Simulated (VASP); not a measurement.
# CdSe in VASP: single point with PBE

Aim: the single point of CdSe with PBE.

All numbers are computed with VASP 6.6.1; they aren't measurements. Logs are shortened: lines on timing, memory, paths and dates and some standing lists are left out, and cuts for length are marked.

## 1. The cell of the first run

The cell holds a slab with vacuum, 18 atoms: a = 4.382 Å, b = 6.196 Å, c = 31.526 Å, α = 90.00°, β = 90.00°, γ = 90.00°.

## 2. Single point, PBE

INCAR reads:

```
ALGO = Normal ; DIPOL = 0.5 0.5 0.500
EDIFF = 1E-6 ; ENCUT = 400
GGA = PE ; GGA_COMPAT = False
IDIPOL = 3 ; ISIF = 2
ISMEAR = 0 ; LASPH = True
LCHARG = False ; LDIPOL = True
LREAL = False ; LWAVE = False
NBANDS = 96 ; NELM = 120
NELMDL = -8 ; PREC = Accurate
SIGMA = 0.03
```

KPOINTS reads:

```
k-points
0
Gamma
  6 4 1
```

POSCAR reads:

```
CdSe
1.0
    4.3815181346      0.0000000000      0.0000000000
    0.0000000000      6.1964023198      0.0000000000
    0.0000000000      0.0000000000     31.5260668499
Cd Se
9 9
Direct
    0.0000000000      0.0599166586      0.2386613837
    0.5000000000      0.4870927102      0.2877510005
    0.0000000000     -0.0081036085      0.3625731107
    0.5000000000      0.4888531325      0.4299037653
    0.0000000000     -0.0081864445      0.5000003348
    0.5000000000      0.4888525045      0.5700969296
    0.0000000000     -0.0081046946      0.6374273930
    0.5000000000      0.4870933692      0.7122498755
    0.0000000000      0.0599154611      0.7613395057
    0.5000000000      0.2593608839      0.2163451093
    0.0000000000      0.7383293554      0.2929577718
    0.5000000000      0.2436341276      0.3598502583
    0.0000000000      0.7392517069      0.4310235070
    0.5000000000      0.2415196386      0.5000003273
    0.0000000000      0.7392506406      0.5689769764
    0.5000000000      0.2436341565      0.6401509332
    0.0000000000      0.7383297636      0.7070426769
    0.5000000000      0.2593606385      0.7836555850
```

Potentials or basis: VASP PAW PBE potentials, release 64 (Cd, Se).

The run is started by

```console
$ cat potpaw_PBE.64/Cd/POTCAR potpaw_PBE.64/Se/POTCAR > POTCAR
$ mpirun -np 1 vasp_std > vasp.out
```

OUTCAR:

```text
EDIFF = 1E-6
   ENCUT = 400
   GGA = PE
   ISIF = 2
   ISMEAR = 0
   LASPH = True
   LREAL = False
   NELM = 120
   NELMDL = -8
   PREC = Accurate

 ion  position               nearest neighbor table
   1  0.000  0.060  0.239-  10 2.61  10 2.61  11 2.63   2 3.77   2 3.77
   2  0.500  0.487  0.288-  10 2.66  11 2.69  11 2.69  12 2.73   1 3.77   1 3.77
   3  0.000  0.992  0.363-  13 2.67  12 2.69  12 2.69  11 2.70
   4  0.500  0.489  0.430-  12 2.68  13 2.68  13 2.68  14 2.69
   5  0.000  0.992  0.500-  15 2.68  13 2.68  14 2.68  14 2.68
   6  0.500  0.489  0.570-  16 2.68  15 2.68  15 2.68  14 2.69
   7  0.000  0.992  0.637-  15 2.67  16 2.69  16 2.69  17 2.70
   8  0.500  0.487  0.712-  18 2.66  17 2.69  17 2.69  16 2.73   9 3.77   9 3.77
   9  0.000  0.060  0.761-  18 2.61  18 2.61  17 2.63   8 3.77   8 3.77
  10  0.500  0.259  0.216-   1 2.61   1 2.61   2 2.66
  11  0.000  0.738  0.293-   1 2.63   2 2.69   2 2.69   3 2.70
  12  0.500  0.244  0.360-   4 2.68   3 2.69   3 2.69   2 2.73
  13  0.000  0.739  0.431-   3 2.67   5 2.68   4 2.68   4 2.68
  14  0.500  0.242  0.500-   5 2.68   5 2.68   6 2.69   4 2.69
  15  0.000  0.739  0.569-   7 2.67   5 2.68   6 2.68   6 2.68
  16  0.500  0.244  0.640-   6 2.68   7 2.69   7 2.69   8 2.73
  17  0.000  0.738  0.707-   9 2.63   8 2.69   8 2.69   7 2.70
  18  0.500  0.259  0.784-   9 2.61   9 2.61   8 2.66

  LATTYP: Found a simple orthorhombic cell.
 ALAT       =     4.3815181346
 B/A-ratio  =     1.4142135510
 C/A-ratio  =     7.1952382442

  Lattice vectors:

 A1 = (   4.3815181346,   0.0000000000,   0.0000000000)
 A2 = (   0.0000000000,   6.1964023198,   0.0000000000)
 A3 = (   0.0000000000,   0.0000000000,  31.5260668499)

Analysis of symmetry for initial positions (statically):
=====================================================================
 Subroutine PRICEL returns:
 Original cell was already a primitive cell.

 Routine SETGRP: Setting up the symmetry group for a
 simple orthorhombic supercell.

 Subroutine GETGRP returns: Found  4 space group operations
 (whereof  4 operations were pure point group operations)
 out of a pool of  8 trial point group operations.

The static configuration has the point symmetry C_2v.

Analysis of symmetry for dynamics (positions and initial velocities):
=====================================================================
 Subroutine PRICEL returns:
 Original cell was already a primitive cell.

 Routine SETGRP: Setting up the symmetry group for a
 simple orthorhombic supercell.

 Subroutine GETGRP returns: Found  4 space group operations
 (whereof  4 operations were pure point group operations)
 out of a pool of  8 trial point group operations.
[... 134 lines left out ...]
   EFERMI =   0.00;   METHOD = LEGACY
   ISMEAR =     0;   SIGMA  =   0.03  broadening in eV -4-tet -1-fermi 0-gaus
   EFERMI_NEDOS =   21; number of points for ismear=-14 and -15
   IALGO  =     38    algorithm
   IMIX   =      4    mixing-type and parameters
     AMIX     =   0.40;   BMIX     =  1.00
     AMIX_MAG =   1.60;   BMIX_MAG =  1.00
  volume/ion in A,a.u.               =      47.55       320.89
  Fermi-wavevector in a.u.,A,eV,Ry     =   0.939944  1.776236 12.020667  0.883494
  Thomas-Fermi vector in A             =   2.067306
   LORBIT       =      0    0 simple, 1 ext, 2 COOP (PROOUT), +10 PAW based schemes
   GGA     = PE    functional components
   LHFCALC =     F    Hartree Fock is set to
   AEXX    =    0.0000 exact exchange contribution
   IVDW    =     0    specifies the selected vdW correction
   LEPSILON=     F    determine dielectric tensor
   LRPA    =     F    only Hartree local field effects (RPA)
 non-spin polarized calculation
 Gauss-broadening in eV      SIGMA  =   0.03
  energy-cutoff  :      400.00
  volume of cell :      855.92
 maximum number of plane-waves:     15618
 NGX is ok and might be reduce to    30
   NGX = 15   NGY = 21   NGZ =103

 number of electron     161.9999951 magnetization

 dipolmoment           0.000000      0.000000     -0.001279 electrons x Angstroem

 Free energy of the ion-electron system (eV)
  ---------------------------------------------------
  ext. energy  EPLUGINS =         0.00000000
  ---------------------------------------------------
  free energy    TOTEN  =       -48.56248007 eV

  energy without entropy =      -48.56248007  energy(sigma->0) =      -48.56248007

 E-fermi :  -1.6575     XC(G=0):  -5.7734

 val. band max:       -1.8086547027   @ k =   0.0000   0.0000   0.0000
 cond. band min:      -0.8843531891   @ k =   0.0000   0.0000   0.0000
 fundamental gap:      0.9243015136
 Fermi energy:        -1.6574642747

 k-point     1 :       0.0000    0.0000    0.0000
  band No.  band energies     occupation
      1     -14.0783      2.00000
      2     -14.0230      2.00000
      3     -13.9438      2.00000
      4     -13.8382      2.00000
      5     -13.7217      2.00000
      6     -13.6720      2.00000
[... 1141 lines left out ...]
     92       2.8185      0.00000
     93       3.4831      0.00000
 [bands above 93 left out]

------------------------ aborting loop because EDIFF is reached ----------------------------------------

 vacuum level on the upper side and lower side of the slab       (xc-potential included)        -0.179        -0.171

  FORCE on cell =-STRESS in cart. coord.  units (eV):
  Direction    XX          YY          ZZ          XY          YZ          ZX
  --------------------------------------------------------------------------------------
  -------------------------------------------------------------------------------------
  Total       -1.3967179     -0.7725334     -0.4392004      0.0000000      0.0000000      0.0000000
  in kB       -2.6144796     -1.4460850     -0.8221277      0.0000000      0.0000000      0.0000000
  external PRESSURE =      -1.6275641 kB  Pullay stress =       0.0000000 kB

 VOLUME and BASIS-vectors are now :
 -----------------------------------------------------------------------------
  energy-cutoff  :      400.00
  volume of cell :      855.92
      direct lattice vectors                 reciprocal lattice vectors
     4.381518135  0.000000000  0.000000000     0.228231396  0.000000000  0.000000000
     0.000000000  6.196402320  0.000000000     0.000000000  0.161383969  0.000000000
     0.000000000  0.000000000 31.526066850     0.000000000  0.000000000  0.031719783

 POSITION                                       TOTAL-FORCE (eV/Angst)
 -----------------------------------------------------------------------------------
      0.00000      0.37127      7.52405        -0.000000     -0.012685     -0.005924
      2.19076      3.01822      9.07166        -0.000000     -0.003051     -0.001719
      0.00000      6.14619     11.43050        -0.000000      0.005993     -0.002776
      2.19076      3.02913     13.55317         0.000000      0.001866      0.000301
      0.00000      6.14568     15.76304        -0.000000      0.002840      0.000000
      2.19076      3.02913     17.97291         0.000000      0.001866     -0.000301
[... 10 lines left out ...]
      0.00000      4.57499     22.29027        -0.000000     -0.005573     -0.006506
      2.19076      1.60710     24.70558        -0.000000      0.016707      0.037615
 -----------------------------------------------------------------------------------
    total drift:                                0.000000      0.000694     -0.144886

  FREE ENERGIE OF THE ION-ELECTRON SYSTEM (eV)
  ---------------------------------------------------
  free  energy   TOTEN  =       -48.5624800691 eV

  energy  without entropy=      -48.5624800691  energy(sigma->0) =      -48.56248007

 vacuum level on the upper side and lower side of the slab         3.715         3.724
```

OSZICAR:

```text
N       E                     dE             d eps       ncg     rms          rms(c)
DAV:   1     0.105756463349E+04    0.10576E+04   -0.61342E+04  2336   0.115E+03
DAV:   2     0.376920605593E+02   -0.10199E+04   -0.99184E+03  2696   0.310E+02
DAV:   3    -0.498159141526E+02   -0.87508E+02   -0.86741E+02  2552   0.850E+01
[... 16 lines left out ...]
DAV:  20    -0.485624690412E+02   -0.17489E-04   -0.13545E-06  1712   0.285E-03    0.885E-04
DAV:  21    -0.485624745876E+02   -0.55464E-05   -0.24313E-07  1536   0.155E-03    0.401E-04
DAV:  22    -0.485624785828E+02   -0.39952E-05   -0.25653E-07  1536   0.179E-03    0.218E-04
DAV:  23    -0.485624796260E+02   -0.10432E-05   -0.61643E-08  1584   0.957E-04    0.196E-04
DAV:  24    -0.485624800691E+02   -0.44310E-06   -0.21053E-08  1416   0.637E-04
   1 F= -.48562480E+02 E0= -.48562480E+02  d E =-.657593E-14
```

Run time: 43 min. Hardware: 1 thread of Intel Xeon 8259CL, shared host; peak memory 0.85 GiB.

Results:

- Free energy: -48.5625 eV
- Largest force: 0.041 eV/Å
- Band gap on the k mesh: 0.92 eV

Forces in eV/Å, atoms in the order of the input:
```
Cd   0.000 -0.013 -0.006
Cd   0.000 -0.003 -0.002
Cd   0.000  0.006 -0.003
Cd   0.000  0.002  0.000
Cd   0.000  0.003  0.000
Cd   0.000  0.002  0.000
Cd   0.000  0.006  0.003
Cd   0.000 -0.003  0.002
Cd   0.000 -0.013  0.006
Se   0.000  0.017 -0.038
Se   0.000 -0.006  0.007
Se   0.000 -0.002 -0.013
Se   0.000 -0.004  0.002
Se   0.000  0.002  0.000
Se   0.000 -0.004 -0.002
Se   0.000 -0.002  0.013
Se   0.000 -0.006 -0.007
Se   0.000  0.017  0.038
```
